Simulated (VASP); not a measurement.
# Mg2Ge: elastic constants with r2SCAN

Crystal: Mg2Ge.

```xyz
3
Lattice="0.0000 3.1483 3.1483 3.1483 0.0000 3.1483 3.1483 3.1483 0.0000" Properties=species:S:1:pos:R:3 pbc="T T T"
Mg    1.5742    1.5742    1.5742
Mg    4.7225    4.7225    4.7225
Ge    0.0000    0.0000    0.0000
```

- Program: VASP 6.6.1
- Task: elastic constants
- Functional: r2SCAN
- Potentials or basis: VASP PAW PBE potentials, release 64 (Mg, Ge_d)
- Cutoff: 660 eV
- k mesh: 6 × 6 × 6
- Occupations: gaussian, width 0.01 eV
- Spin: no spin polarisation
- Dipole correction: no
- Ions in elastic constants: relaxed
- Further INCAR settings: ALGO = Normal; EDIFF = 1e-08; NBANDS = 16; IBRION = 6; POTIM = 0.015; NSW = 1; ISIF = 3

```json
{
 "Elastic constants C11, C12, C44": "135, 28, 53 GPa",
 "Voigt bulk modulus": "63 GPa",
 "Highest phonon frequency at Γ": "273 cm⁻¹"
}
```

Phonon frequencies in cm⁻¹ (negative: imaginary):
| q point | frequencies |
| --- | --- |
| (0.000, 0.000, 0.000) | -1 -1 -1 232 232 232 273 273 273 |

Elastic tensor in Voigt notation (GPa, in the Cartesian axes of the cell as first typed):
```
135  28  28   0   0   0
 28 135  28   0   0   0
 28  28 135   0   0   0
  0   0   0  53   0   0
  0   0   0   0  53   0
  0   0   0   0   0  53
```

Clamped-ion elastic tensor (GPa):
```
135  28  28   0   0   0
 28 135  28   0   0   0
 28  28 135   0   0   0
  0   0   0  55   0   0
  0   0   0   0  55   0
  0   0   0   0   0  55
```

Wall time 86 min on 1 thread of Oxide Virtual Turin-like Processor, on a shared host, peak memory 0.34 GiB.

Pressure term: the cell is under a pressure of 1.7 GPa, the mean of the first three numbers on OUTCAR's first "in kB" line. VASP's IBRION = 6 tables leave the pressure out of the nine constants of the upper-left block (C11, C12, …, C33). This is a convention, and it matters only for a stressed cell: the moduli and the test of stability need the slopes of stress against strain, which include it. So 1.7 GPa was added to those nine, and the others, such as C44, are unchanged. That makes C11 135 GPa in place of 133, and the Voigt bulk modulus 63 GPa in place of 62.

Caveat: the cell is under stress, which shifts elastic constants; the PAW data sets were made with another functional, which shifts forces and pressure a little.
